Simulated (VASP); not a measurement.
# Al5As (Amm2) in VASP: single point with PBE

Aim: the single point of Al5As with PBE.

All numbers are computed with VASP 6.6.1; they aren't measurements. Logs are shortened: lines on timing, memory, paths and dates and some standing lists are left out, and cuts for length are marked.

**1. The cell of the first run**

Symmetry: Amm2, No. 38, orthorhombic system. The conventional cell has a = 4.660 Å, b = 2.944 Å, c = 15.124 Å, α = 90.00°, β = 90.00°, γ = 90.00°. Al (site symmetry mm2) has 12 Al at 2.85 to 2.94 Å and 2 As at 3.85 Å within 3.9 Å. Within 3.7 Å of Al (site symmetry mm2) lie 4 As at 2.81 Å and 8 Al at 2.92 to 2.96 Å. Within 3.7 Å of Al (site symmetry mm2) lie 10 Al at 2.84 to 2.96 Å and 2 As at 3.09 Å. Within 3.7 Å of Al (site symmetry mm2) lie 2 As at 2.77 Å and 10 Al at 2.85 to 2.95 Å. Al (site symmetry mm2) has 10 Al at 2.84 to 2.94 Å and 2 As at 3.10 Å within 3.7 Å. Within 3.9 Å of As (site symmetry mm2) lie 12 Al at 2.77 to 3.85 Å and 2 As at 2.94 Å.

The cell was generated, and may not be a known phase.

**2. Single point, PBE**

File INCAR:

```
SYSTEM = Al5As
  ALGO = Normal
  EDIFF = 1E-6
  ENCUT = 500
  GGA = PE
  GGA_COMPAT = .FALSE.
  ISIF = 2
  ISMEAR = 0
  LASPH = .TRUE.
  LCHARG = .FALSE.
  LREAL = .FALSE.
  LWAVE = .FALSE.
  NBANDS = 19
  NELM = 120
  PREC = Accurate
  SIGMA = 0.1
```

File KPOINTS:

```
k-points
0
G
  4 6 6
  0 0 0
```

File POSCAR:

```
Al5As
1.0
    4.6598199753      0.0000000000      0.0000000000
    0.0000000000      1.4719555714      7.5619601517
    0.0000000000     -1.4719555714      7.5619601517
Al As
5 1
Direct
    0.0000000000      0.0051208329      0.0051208329
    0.0000000000      0.6717992814      0.6717992814
    0.0000000000      0.3417058455      0.3417058455
    0.5000000000      0.5523625669      0.5523625669
    0.5000000000      0.8882050853      0.8882050853
    0.5000000000      0.2074793880      0.2074793880
```

Potentials or basis: VASP PAW PBE potentials, release 64 (Al, As).

The run is started by

```console
$ cat potpaw_PBE.64/Al/POTCAR potpaw_PBE.64/As/POTCAR > POTCAR
$ mpirun -np 1 vasp_std > vasp.out
```

OUTCAR:

```text
SYSTEM = Al5As
   EDIFF = 1E-6
   ENCUT = 500
   GGA = PE
   ISIF = 2
   ISMEAR = 0
   LASPH = .TRUE.
   LREAL = .FALSE.
   NELM = 120
   PREC = Accurate

 ion  position               nearest neighbor table
   1  0.000  0.005  0.005-   4 2.85   4 2.85   4 2.85   4 2.85   3 2.88   3 2.88   2 2.92   2 2.92
                             5 2.92   5 2.92
   2  0.000  0.672  0.672-   6 2.81   6 2.81   6 2.81   6 2.81   1 2.92   1 2.92   4 2.95   4 2.95
                             3 2.96   3 2.96
   3  0.000  0.342  0.342-   5 2.84   5 2.84   5 2.84   5 2.84   1 2.88   1 2.88   2 2.96   2 2.96
                             6 3.09   6 3.09
   4  0.500  0.552  0.552-   6 2.77   6 2.77   1 2.85   1 2.85   1 2.85   1 2.85   5 2.89   5 2.89
                             2 2.95   2 2.95
   5  0.500  0.888  0.888-   3 2.84   3 2.84   3 2.84   3 2.84   4 2.89   4 2.89   1 2.92   1 2.92
                             6 3.10   6 3.10
   6  0.500  0.207  0.207-   4 2.77   4 2.77   2 2.81   2 2.81   2 2.81   2 2.81   3 3.09   3 3.09
                             5 3.10   5 3.10

  LATTYP: Found a base centered orthorhombic cell.
 ALAT       =     2.9439111428
 B/A-ratio  =     5.1373562481
 C/A-ratio  =     1.5828670599

  Lattice vectors:

 A1 = (   0.0000000000,   1.4719555714,  -7.5619601517)
 A2 = (   0.0000000000,   1.4719555714,   7.5619601517)
 A3 = (   4.6598199753,   0.0000000000,   0.0000000000)

Analysis of symmetry for initial positions (statically):
=====================================================================
 Subroutine PRICEL returns:
 Original cell was already a primitive cell.

 Routine SETGRP: Setting up the symmetry group for a
 base centered orthorhombic supercell.

 Subroutine GETGRP returns: Found  4 space group operations
 (whereof  4 operations were pure point group operations)
 out of a pool of  8 trial point group operations.

The static configuration has the point symmetry C_2v.

Analysis of symmetry for dynamics (positions and initial velocities):
=====================================================================
 Subroutine PRICEL returns:
 Original cell was already a primitive cell.

 Routine SETGRP: Setting up the symmetry group for a
 base centered orthorhombic supercell.

 Subroutine GETGRP returns: Found  4 space group operations
 (whereof  4 operations were pure point group operations)
 out of a pool of  8 trial point group operations.

The dynamic configuration has the point symmetry C_2v.

 Subroutine INISYM returns: Found  4 space group operations
 (whereof  4 operations are pure point group operations),
 and found     1 'primitive' translations

----------------------------------------------------------------------------------------

                                     Primitive cell

  volume of cell :     103.7357

  direct lattice vectors                    reciprocal lattice vectors
     4.659819975  0.000000000  0.000000000     0.214600565  0.000000000  0.000000000
     0.000000000  1.471955571  7.561960152     0.000000000  0.339684166  0.066120422
     0.000000000 -1.471955571  7.561960152     0.000000000 -0.339684166  0.066120422

  length of vectors
     4.659819975  7.703888274  7.703888274     0.214600565  0.346059594  0.346059594

  position of ions in fractional coordinates (direct lattice)
     0.000000000  0.005120833  0.005120833
     0.000000000  0.671799281  0.671799281
     0.000000000  0.341705846  0.341705846
     0.500000000  0.552362567  0.552362567
     0.500000000  0.888205085  0.888205085
     0.500000000  0.207479388  0.207479388

  ion indices of the primitive-cell ions
   primitive index   ion index
                 1           1
                 2           2
                 3           3
                 4           4
                 5           5
                 6           6

----------------------------------------------------------------------------------------

 KPOINTS: k-points

Automatic generation of k-mesh.
 Grid dimensions read from file:
 generate k-points for:    4    6    6

 Generating k-lattice:

  Cartesian coordinates                     Fractional coordinates (reciprocal lattice)
     0.053650141  0.000000000  0.000000000     0.250000000  0.000000000  0.000000000
     0.000000000  0.056614028  0.011020070     0.000000000  0.166666667  0.000000000
     0.000000000 -0.056614028  0.011020070     0.000000000  0.000000000  0.166666667

  Length of vectors
     0.053650141  0.057676599  0.057676599

  Shift w.r.t. Gamma in fractional coordinates (k-lattice)
     0.000000000  0.000000000  0.000000000

 Subroutine IBZKPT returns following result:
 ===========================================

 Found     39 irreducible k-points:

 Following reciprocal coordinates:
            Coordinates               Weight
  0.000000  0.000000  0.000000      1.000000
  0.250000  0.000000  0.000000      2.000000
  0.500000  0.000000  0.000000      1.000000
  0.000000  0.166667  0.000000      4.000000
  0.250000  0.166667  0.000000      8.000000
  0.500000  0.166667  0.000000      4.000000
[... 16 lines left out ...]
  0.250000 -0.333333  0.166667      8.000000
  0.500000 -0.333333  0.166667      4.000000
 [... further k-points ...]
   k-points           NKPTS =     39   k-points in BZ     NKDIM =     39   number of bands    NBANDS=     19
   number of dos      NEDOS =    301   number of ions     NIONS =      6
   total plane-waves  NPLWV = 112896
   dimension x,y,z NGX =    36 NGY =   56 NGZ =   56
   dimension x,y,z NGXF=    72 NGYF=  112 NGZF=  112
   ions per type =               5   1
   NGX,Y,Z   is equivalent  to a cutoff of  12.84, 12.08, 12.08 a.u.
   NGXF,Y,Z  is equivalent  to a cutoff of  25.69, 24.17, 24.17 a.u.
 SYSTEM =  Al5As
   PREC   = accura    normal or accurate (medium, high low for compatibility)
   ISTART =      0    job   : 0-new  1-cont  2-samecut
   ICHARG =      2    charge: 1-file 2-atom 10-const
   ISPIN  =      1    spin polarized calculation?
   LNONCOLLINEAR =      F non collinear calculations
   LSORBIT =      F    spin-orbit coupling
   LASPH  =      T    aspherical Exc in radial PAW
   ENCUT  =  500.0 eV  36.75 Ry    6.06 a.u.   8.50 14.05 14.05*2*pi/ulx,y,z
   NELM   =    120;   NELMIN=  2; NELMDL= -5     # of ELM steps
   EDIFF  = 0.1E-05   stopping-criterion for ELM
   LREAL  =      F    real-space projection
   EDIFFG = 0.1E-04   stopping-criterion for IOM
   NSW    =      0    number of steps for IOM
   IBRION =     -1    ionic relax: 0-MD 1-quasi-New 2-CG
   NFREE  =      0    steps in history (QN), initial steepest desc. (CG)
   ISIF   =      2    stress and relaxation
   ISYM   =      2    0-nonsym 1-usesym 2-fastsym
   POTIM  = 0.5000    time-step for ionic-motion
   TEBEG  =    0.0;   TEEND  =   0.0 temperature during run
   PSTRESS=    0.0 pullay stress
   NELECT =      20.0000    total number of electrons
   NUPDOWN=      -1.0000    fix difference up-down
   EMIN   =  10.00;   EMAX   =-10.00  energy-range for DOS
   EFERMI =   0.00;   METHOD = LEGACY
   ISMEAR =     0;   SIGMA  =   0.10  broadening in eV -4-tet -1-fermi 0-gaus
   EFERMI_NEDOS =   21; number of points for ismear=-14 and -15
   IALGO  =     38    algorithm
   IMIX   =      4    mixing-type and parameters
     AMIX     =   0.40;   BMIX     =  1.00
     AMIX_MAG =   1.60;   BMIX_MAG =  1.00
  volume/ion in A,a.u.               =      17.29       116.67
  Fermi-wavevector in a.u.,A,eV,Ry     =   0.945748  1.787205 12.169585  0.894439
  Thomas-Fermi vector in A             =   2.073679
   LORBIT       =      0    0 simple, 1 ext, 2 COOP (PROOUT), +10 PAW based schemes
   GGA     = PE    functional components
   LHFCALC =     F    Hartree Fock is set to
   AEXX    =    0.0000 exact exchange contribution
   IVDW    =     0    specifies the selected vdW correction
   LEPSILON=     F    determine dielectric tensor
   LRPA    =     F    only Hartree local field effects (RPA)
 non-spin polarized calculation
 Gauss-broadening in eV      SIGMA  =   0.10
  energy-cutoff  :      500.00
  volume of cell :      103.74
 maximum number of plane-waves:      2652
 NGX is ok and might be reduce to    36

 number of electron      19.9999999 magnetization

 Free energy of the ion-electron system (eV)
  ---------------------------------------------------
  ext. energy  EPLUGINS =         0.00000000
  ---------------------------------------------------
  free energy    TOTEN  =       -22.76518394 eV

  energy without entropy =      -22.75385146  energy(sigma->0) =      -22.75951770

 E-fermi :   7.5902     XC(G=0): -10.2148

 val. band max:        7.5514147794   @ k =   0.5000   0.0000   0.0000
 cond. band min:       7.5985317989   @ k =   0.2500   0.5000   0.0000
 fundamental gap:      0.0471170195
 Fermi energy:         7.5902226744

 k-point     1 :       0.0000    0.0000    0.0000
  band No.  band energies     occupation
      1      -5.5474      2.00000
      2      -2.1629      2.00000
      3      -0.9519      2.00000
      4       2.3831      2.00000
      5       2.3999      2.00000
      6       4.6524      2.00000
[... 11 lines left out ...]
     18      13.8004      0.00000
     19      14.5873      0.00000

 k-point     2 :       0.2500    0.0000    0.0000
  band No.  band energies     occupation
      1      -5.3108      2.00000
      2      -1.8921      2.00000
      3      -0.5409      2.00000
      4      -0.0671      2.00000
      5       2.0059      2.00000
      6       2.7691      2.00000
[... 11 lines left out ...]
     18      15.1695      0.00000
     19      15.1805      0.00000

 k-point     3 :       0.5000    0.0000    0.0000
  band No.  band energies     occupation
      1      -5.0043      2.00000
      2      -1.8344      2.00000
      3      -0.5018      2.00000
      4       0.4525      2.00000
      5       0.4819      2.00000
      6       0.9927      2.00000
[... 434 lines left out ...]
      1      -2.5071      2.00000
      2       0.7559      2.00000
      3       1.7752      2.00000
      4       2.4143      2.00000
      5       3.3839      2.00000
      6       3.6367      2.00000
[... 11 lines left out ...]
     18      11.4154      0.00000
     19      11.7824      0.00000

 k-point    24 :       0.5000   -0.3333    0.1667
  band No.  band energies     occupation
      1      -2.3164      2.00000
      2       1.3920      2.00000
      3       2.1848      2.00000
      4       2.7879      2.00000
      5       2.8557      2.00000
      6       3.1385      2.00000
[... 11 lines left out ...]
     18      12.4615      0.00000
     19      13.2896      0.00000

 [... further k-points ...]
[... 5 lines left out ...]
  --------------------------------------------------------------------------------------
  -------------------------------------------------------------------------------------
  Total       -1.3602228      3.8611518     -2.3282737      0.0000000      0.0000000      0.0000000
  in kB      -21.0083723     59.6347270    -35.9597284      0.0000000      0.0000000      0.0000000
  external PRESSURE =       0.8888755 kB  Pullay stress =       0.0000000 kB

 VOLUME and BASIS-vectors are now :
 -----------------------------------------------------------------------------
  energy-cutoff  :      500.00
  volume of cell :      103.74
      direct lattice vectors                 reciprocal lattice vectors
     4.659819975  0.000000000  0.000000000     0.214600565  0.000000000  0.000000000
     0.000000000  1.471955571  7.561960152     0.000000000  0.339684166  0.066120422
     0.000000000 -1.471955571  7.561960152     0.000000000 -0.339684166  0.066120422

 POSITION                                       TOTAL-FORCE (eV/Angst)
 -----------------------------------------------------------------------------------
      0.00000      0.00000      0.07745         0.000000      0.000000      0.252355
      0.00000      0.00000     10.16024         0.000000      0.000000      0.107615
      0.00000      0.00000      5.16793         0.000000      0.000000     -0.478429
      2.32991      0.00000      8.35389         0.000000      0.000000      0.343578
      2.32991      0.00000     13.43314         0.000000      0.000000     -0.188953
      2.32991      0.00000      3.13790         0.000000      0.000000     -0.036166
 -----------------------------------------------------------------------------------
    total drift:                                0.000000     -0.000000      0.000074

  FREE ENERGIE OF THE ION-ELECTRON SYSTEM (eV)
  ---------------------------------------------------
  free  energy   TOTEN  =       -22.7651839365 eV

  energy  without entropy=      -22.7538514579  energy(sigma->0) =      -22.75951770
```

Run time: 1.9 min. Hardware: 1 thread of Intel Xeon (Emerald Rapids), shared host; peak memory 0.33 GiB.

What came out:

```
Free energy            : -22.7652 eV
Pressure               : 0.1 GPa
Largest force          : 0.478 eV/Å
Band gap on the k mesh : zero (bands 10 and 11 overlap by 4.50 eV)
```

Forces on the atoms (eV/Å):
```
Al   0.000  0.000  0.252
Al   0.000  0.000  0.108
Al   0.000  0.000 -0.478
Al   0.000  0.000  0.344
Al   0.000  0.000 -0.189
As   0.000  0.000 -0.036
```

Stress tensor (GPa, compression positive):
```
-2.10  0.00  0.00
 0.00  5.96  0.00
 0.00  0.00 -3.60
```

Caveat: the k points lie up to 0.36 Å⁻¹ apart, too coarse for converged energies and pressures of a metal.

The gap in the log of VASP goes by the Fermi energy; the results here count the filled bands.